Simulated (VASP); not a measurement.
# WS2 (R3m) in VASP: further runs

Runs on WS2. Level: PBE. Tasks: electric field gradients.

Program: VASP 6.6.1. These are calculated values, not measurements. Logs are shortened: lines on timing, memory, paths and dates and some standing lists are left out, and cuts for length are marked.

### 1 The cell of the first run

The structure is trigonal, space group R3m (No. 160). Conventional cell: a = 3.147 Å, b = 3.147 Å, c = 18.428 Å, α = 90.00°, β = 90.00°, γ = 120.00°. Within 3.2 Å of W (site symmetry 3m) lie 6 S at 2.38 to 2.41 Å and 6 W at 3.15 Å. Within 3.2 Å of S (site symmetry 3m) lie 3 W at 2.38 Å and 7 S at 3.12 to 3.15 Å. Within 3.2 Å of S (site symmetry 3m) lie 3 W at 2.41 Å and 7 S at 3.12 to 3.15 Å.

### 2 Electric field gradients, PBE (17.57 Å³/atom)

The input, INCAR:

```
  PREC = Accurate
  ENCUT = 520
  EDIFF = 1E-8
  ISMEAR = -1
  SIGMA = 0.08
  LREAL = F
  LASPH = T
  NELM = 80
  ALGO = Normal
  ISIF = 2
  LWAVE = F
  LCHARG = F
  GGA = PE
  LEFG = T
  NBANDS = 20
```

The input, KPOINTS:

```
regular mesh
0
Gamma
  13 13 13
```

The input, POSCAR:

```
WS2
1.0
    1.5737194071      0.9085873233      6.1427167022
   -1.5737194071      0.9085873233      6.1427167022
    0.0000000000     -1.8171746466      6.1427167022
W S
1 2
Direct
    0.0000000000      0.0000000000      0.0000000000
    0.7503000000      0.7503000000      0.7503000000
    0.5810000000      0.5810000000      0.5810000000
```

Potentials or basis: VASP PAW PBE potentials, release 64 (W_sv, S).

On the command line:

```bash
$ cat potpaw_PBE.64/W_sv/POTCAR potpaw_PBE.64/S/POTCAR > POTCAR
$ mpirun -np 1 vasp_std > vasp.out
```

OUTCAR:

```text
PREC = Accurate
   ENCUT = 520
   EDIFF = 1E-8
   ISMEAR = -1
   LREAL = F
   LASPH = T
   NELM = 80
   ISIF = 2
   GGA = PE

 ion  position               nearest neighbor table
   1  0.000  0.000  0.000-   2 2.38   2 2.38   2 2.38   3 2.41   3 2.41   3 2.41
   2  0.750  0.750  0.750-   1 2.38   1 2.38   1 2.38
   3  0.581  0.581  0.581-   1 2.41   1 2.41   1 2.41

  LATTYP: Found a trigonal (rhomboedric) cell.
 ALAT       =     6.4058638902
 COS(alpha) =     0.8792939096

  Lattice vectors:

 A1 = (   1.5737194071,   0.9085873233,   6.1427167022)
 A2 = (  -1.5737194071,   0.9085873233,   6.1427167022)
 A3 = (   0.0000000000,  -1.8171746466,   6.1427167022)

Analysis of symmetry for initial positions (statically):
=====================================================================
 Subroutine PRICEL returns:
 Original cell was already a primitive cell.

 Routine SETGRP: Setting up the symmetry group for a
 trigonal (rhombohedral) supercell.

 Subroutine GETGRP returns: Found  6 space group operations
 (whereof  6 operations were pure point group operations)
 out of a pool of 12 trial point group operations.

The static configuration has the point symmetry C_3v.

Analysis of symmetry for dynamics (positions and initial velocities):
=====================================================================
 Subroutine PRICEL returns:
 Original cell was already a primitive cell.

 Routine SETGRP: Setting up the symmetry group for a
 trigonal (rhombohedral) supercell.

 Subroutine GETGRP returns: Found  6 space group operations
 (whereof  6 operations were pure point group operations)
 out of a pool of 12 trial point group operations.

The dynamic configuration has the point symmetry C_3v.

 Subroutine INISYM returns: Found  6 space group operations
 (whereof  6 operations are pure point group operations),
 and found     1 'primitive' translations

----------------------------------------------------------------------------------------

                                     Primitive cell

  volume of cell :      52.6994

  direct lattice vectors                    reciprocal lattice vectors
     1.573719407  0.908587323  6.142716702     0.317718647  0.183434946  0.054264807
    -1.573719407  0.908587323  6.142716702    -0.317718647  0.183434946  0.054264807
     0.000000000 -1.817174647  6.142716702     0.000000000 -0.366869892  0.054264807

  length of vectors
     6.405863890  6.405863890  6.405863890     0.370861412  0.370861412  0.370861412

  position of ions in fractional coordinates (direct lattice)
     0.000000000  0.000000000  0.000000000
     0.750300000  0.750300000  0.750300000
     0.581000000  0.581000000  0.581000000

  ion indices of the primitive-cell ions
   primitive index   ion index
                 1           1
                 2           2
                 3           3

----------------------------------------------------------------------------------------

 KPOINTS: regular mesh

Automatic generation of k-mesh.
 Grid dimensions read from file:
 generate k-points for:   13   13   13

 Generating k-lattice:

  Cartesian coordinates                     Fractional coordinates (reciprocal lattice)
     0.024439896  0.014110380  0.004174216     0.076923077  0.000000000  0.000000000
    -0.024439896  0.014110380  0.004174216     0.000000000  0.076923077  0.000000000
     0.000000000 -0.028220761  0.004174216     0.000000000  0.000000000  0.076923077

  Length of vectors
     0.028527801  0.028527801  0.028527801

  Shift w.r.t. Gamma in fractional coordinates (k-lattice)
     0.000000000  0.000000000  0.000000000

 Subroutine IBZKPT returns following result:
 ===========================================

 Found    231 irreducible k-points:

 Following reciprocal coordinates:
            Coordinates               Weight
  0.000000  0.000000  0.000000      1.000000
  0.076923  0.000000  0.000000      6.000000
  0.153846  0.000000  0.000000      6.000000
  0.230769 -0.000000 -0.000000      6.000000
  0.307692  0.000000  0.000000      6.000000
  0.384615  0.000000  0.000000      6.000000
[... 16 lines left out ...]
  0.384615  0.153846  0.000000     12.000000
  0.461538  0.153846 -0.000000     12.000000
 [... further k-points ...]
   k-points           NKPTS =    231   k-points in BZ     NKDIM =    231   number of bands    NBANDS=     20
   number of dos      NEDOS =    301   number of ions     NIONS =      3
   total plane-waves  NPLWV = 110592
   dimension x,y,z NGX =    48 NGY =   48 NGZ =   48
   dimension x,y,z NGXF=    96 NGYF=   96 NGZF=   96
   ions per type =               1   2
   NGX,Y,Z   is equivalent  to a cutoff of  12.46, 12.46, 12.46 a.u.
   NGXF,Y,Z  is equivalent  to a cutoff of  24.91, 24.91, 24.91 a.u.
 SYSTEM =  unknown system
   PREC   = accura    normal or accurate (medium, high low for compatibility)
   ISTART =      0    job   : 0-new  1-cont  2-samecut
   ICHARG =      2    charge: 1-file 2-atom 10-const
   ISPIN  =      1    spin polarized calculation?
   LNONCOLLINEAR =      F non collinear calculations
   LSORBIT =      F    spin-orbit coupling
   LASPH  =      T    aspherical Exc in radial PAW
   ENCUT  =  520.0 eV  38.22 Ry    6.18 a.u.  11.91 11.91 11.91*2*pi/ulx,y,z
   NELM   =     80;   NELMIN=  2; NELMDL= -5     # of ELM steps
   EDIFF  = 0.1E-07   stopping-criterion for ELM
   LREAL  =      F    real-space projection
   EDIFFG = 0.1E-06   stopping-criterion for IOM
   NSW    =      0    number of steps for IOM
   IBRION =     -1    ionic relax: 0-MD 1-quasi-New 2-CG
   NFREE  =      0    steps in history (QN), initial steepest desc. (CG)
   ISIF   =      2    stress and relaxation
   ISYM   =      2    0-nonsym 1-usesym 2-fastsym
   POTIM  = 0.5000    time-step for ionic-motion
   TEBEG  =    0.0;   TEEND  =   0.0 temperature during run
   PSTRESS=    0.0 pullay stress
   NELECT =      26.0000    total number of electrons
   NUPDOWN=      -1.0000    fix difference up-down
   EMIN   =  10.00;   EMAX   =-10.00  energy-range for DOS
   EFERMI =   0.00;   METHOD = LEGACY
   ISMEAR =    -1;   SIGMA  =   0.08  broadening in eV -4-tet -1-fermi 0-gaus
   EFERMI_NEDOS =   21; number of points for ismear=-14 and -15
   IALGO  =     38    algorithm
   IMIX   =      4    mixing-type and parameters
     AMIX     =   0.40;   BMIX     =  1.00
     AMIX_MAG =   1.60;   BMIX_MAG =  1.00
  volume/ion in A,a.u.               =      17.57       118.54
  Fermi-wavevector in a.u.,A,eV,Ry     =   1.293592  2.444535 22.767727  1.673381
  Thomas-Fermi vector in A             =   2.425228
   LORBIT       =      0    0 simple, 1 ext, 2 COOP (PROOUT), +10 PAW based schemes
   GGA     = PE    functional components
   LHFCALC =     F    Hartree Fock is set to
   AEXX    =    0.0000 exact exchange contribution
   IVDW    =     0    specifies the selected vdW correction
   LEPSILON=     F    determine dielectric tensor
   LRPA    =     F    only Hartree local field effects (RPA)
 non-spin polarized calculation
  energy-cutoff  :      520.00
  volume of cell :       52.70
 maximum number of plane-waves:      1441
   NGX = 23   NGY = 23   NGZ = 23

 number of electron      26.0000000 magnetization

 Free energy of the ion-electron system (eV)
  ---------------------------------------------------
  ext. energy  EPLUGINS =         0.00000000
  ---------------------------------------------------
  free energy    TOTEN  =       -23.58850930 eV

  energy without entropy =      -23.58848457  energy(sigma->0) =      -23.58849693

 E-fermi :   8.0776     XC(G=0): -10.9932

 val. band max:        7.6283601033   @ k =   0.4615   0.4615   0.4615
 cond. band min:       8.6994743389   @ k =  -0.1538   0.1538   0.0000
 fundamental gap:      1.0711142356
 Fermi energy:         8.0775562621

 k-point     1 :       0.0000    0.0000    0.0000
  band No.  band energies     occupation
      1     -66.9965      2.00000
      2     -31.2697      2.00000
      3     -31.0848      2.00000
      4     -31.0848      2.00000
      5      -8.1126      2.00000
      6      -6.0844      2.00000
[... 12 lines left out ...]
     19      15.5081      0.00000
     20      16.1775      0.00000

 k-point     2 :       0.0769    0.0000    0.0000
  band No.  band energies     occupation
      1     -66.9953      2.00000
      2     -31.2657      2.00000
      3     -31.1070      2.00000
      4     -31.0899      2.00000
      5      -8.0089      2.00000
      6      -6.0552      2.00000
[... 498 lines left out ...]
 k-point    24 :       0.4615    0.1538   -0.0000
  band No.  band energies     occupation
      1     -66.9779      2.00000
      2     -31.4009      2.00000
      3     -31.2068      2.00000
      4     -31.2034      2.00000
      5      -5.9989      2.00000
      6      -5.5174      2.00000
[... 12 lines left out ...]
     19      15.4392      0.00000
     20      16.0220      0.00000

 [... further k-points ...]
[... 5 lines left out ...]
  --------------------------------------------------------------------------------------
  -------------------------------------------------------------------------------------
  Total        2.0158372      2.0158372      2.2380812      0.0000000     -0.0000000      0.0000000
  in kB       61.2858661     61.2858661     68.0425701      0.0000000     -0.0000000      0.0000000
  external PRESSURE =      63.5381007 kB  Pullay stress =       0.0000000 kB

 VOLUME and BASIS-vectors are now :
 -----------------------------------------------------------------------------
  energy-cutoff  :      520.00
  volume of cell :       52.70
      direct lattice vectors                 reciprocal lattice vectors
     1.573719407  0.908587323  6.142716702     0.317718647  0.183434946  0.054264807
    -1.573719407  0.908587323  6.142716702    -0.317718647  0.183434946  0.054264807
     0.000000000 -1.817174647  6.142716702     0.000000000 -0.366869892  0.054264807

 POSITION                                       TOTAL-FORCE (eV/Angst)
 -----------------------------------------------------------------------------------
      0.00000      0.00000      0.00000         0.000000      0.000000     -0.624858
      0.00000      0.00000     13.82664         0.000000     -0.000000      0.701447
      0.00000      0.00000     10.70676         0.000000      0.000000     -0.076589
 -----------------------------------------------------------------------------------
    total drift:                                0.000000      0.000000     -0.000013

  FREE ENERGIE OF THE ION-ELECTRON SYSTEM (eV)
  ---------------------------------------------------
  free  energy   TOTEN  =       -23.5885092999 eV

  energy  without entropy=      -23.5884845652  energy(sigma->0) =      -23.58849693

 Electric field gradients (V/A^2)
---------------------------------------------------------------------
 ion       V_xx      V_yy      V_zz      V_xy      V_xz      V_yz
---------------------------------------------------------------------
   1      77.766    77.766  -155.532     0.000     0.000    -0.000
   2      24.720    24.720   -49.440    -0.000    -0.000    -0.000
   3      20.865    20.865   -41.730    -0.000    -0.000     0.000
---------------------------------------------------------------------

 Electric field gradients after diagonalization (V/A^2)
 (convention: |V_zz| > |V_xx| > |V_yy|)
----------------------------------------------------------------------
 ion       V_xx      V_yy      V_zz     asymmetry (V_yy - V_xx)/ V_zz
----------------------------------------------------------------------
   1      77.766    77.766  -155.532       0.000
   2      24.720    24.720   -49.440       0.000
   3      20.865    20.865   -41.730       0.000
----------------------------------------------------------------------

           NMR quadrupolar parameters

 Cq : quadrupolar parameter    Cq=e*Q*V_zz/h
 eta: asymmetry parameters     (V_yy - V_xx)/ V_zz
 Q  : nuclear electric quadrupole moment in mb (millibarn)
----------------------------------------------------------------------
 ion       Cq(MHz)       eta       Q (mb)
----------------------------------------------------------------------
   1      -0.376       0.000       1.000
   2      -0.120       0.000       1.000
   3      -0.101       0.000       1.000
----------------------------------------------------------------------
```

It took 8.8 min on 1 thread of AMD EPYC 9R45 (Zen 5), shared host; peak memory 0.44 GiB.

Results:

```
Free energy                             : -23.5885 eV
Pressure                                : 6.4 GPa
Largest force                           : 0.701 eV/Å
Band gap on the k mesh                  : 1.07 eV (least direct gap 2.14 eV)
Largest electric field gradient by atom : W -155.5; S -49.4, -41.7 V/Å²
```

Forces on the atoms (eV/Å):
```
W    0.000  0.000 -0.625
S    0.000  0.000  0.701
S    0.000  0.000 -0.077
```

Stress tensor (GPa, compression positive):
```
6.13 0.00 0.00
0.00 6.13 0.00
0.00 0.00 6.80
```

Electric field gradients, principal values (V/Å²):
```
atom   least  middle  greatest (by size)
 1 W  77.766  77.766            -155.532
 2 S  24.720  24.720             -49.440
 3 S  20.865  20.865             -41.730
```

Caveat: the cell stands under pressure; without QUAD_EFG the Cq values of the log hold for a quadrupole moment of 1 mb, not for the nuclei; spin-orbit coupling is left out, which moves the levels of the heavy elements.

[end of part 1 of 3]
